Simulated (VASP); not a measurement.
Wanted: the native input for a VASP 6.6.1 run.

* Task: single point
* Functional: PBEsol
* Potentials or basis: VASP PAW PBE potentials, release 64 (Li_sv, Br)
* Cutoff: 750 eV
* k mesh: 6 × 6 × 6
* Occupations: gaussian, width 0.1 eV
* Spin: no spin polarisation
* Dipole correction: no
* Further INCAR settings: ALGO = Normal; EDIFF = 1e-06; NBANDS = 12

The structure of LiBr lies in POSCAR:

```
LiBr
1.0
    0.0000000000      2.7445000000      2.7445000000
    2.7445000000      0.0000000000      2.7445000000
    2.7445000000      2.7445000000      0.0000000000
Li Br
1 1
Direct
    0.0000000000      0.0000000000      0.0000000000
    0.5000000000      0.5000000000      0.5000000000
```

One way to write it, as run:

INCAR

```
  PREC = Accurate
  ENCUT = 750
  EDIFF = 1E-6
  ISMEAR = 0
  SIGMA = 0.1
  LREAL = False
  LASPH = True
  NELM = 120
  ALGO = Normal
  ISIF = 2
  LWAVE = False
  LCHARG = True
  GGA = PS
  LELF = True
  LVHAR = True
  NBANDS = 12
  GGA_COMPAT = False
```

KPOINTS

```
Automatic mesh
0
Gamma
  6 6 6
```

Potentials or basis: VASP PAW PBE potentials, release 64 (Li_sv, Br).

Launch:

```bash
$ cat potpaw_PBE.64/Li_sv/POTCAR potpaw_PBE.64/Br/POTCAR > POTCAR
$ mpirun -np 1 vasp_std > vasp.out
```

Results of the run:

```
Pressure               : -1.1 GPa
Band gap on the k mesh : 4.80 eV
```

Caveat: the PAW data sets were made with another functional, which shifts forces and pressure a little.

It took 19 s on 1 thread of Intel(R) Xeon(R) Platinum 8375C CPU @ 2.90GHz (Ice Lake) (shared host), peak memory 0.2 GiB.
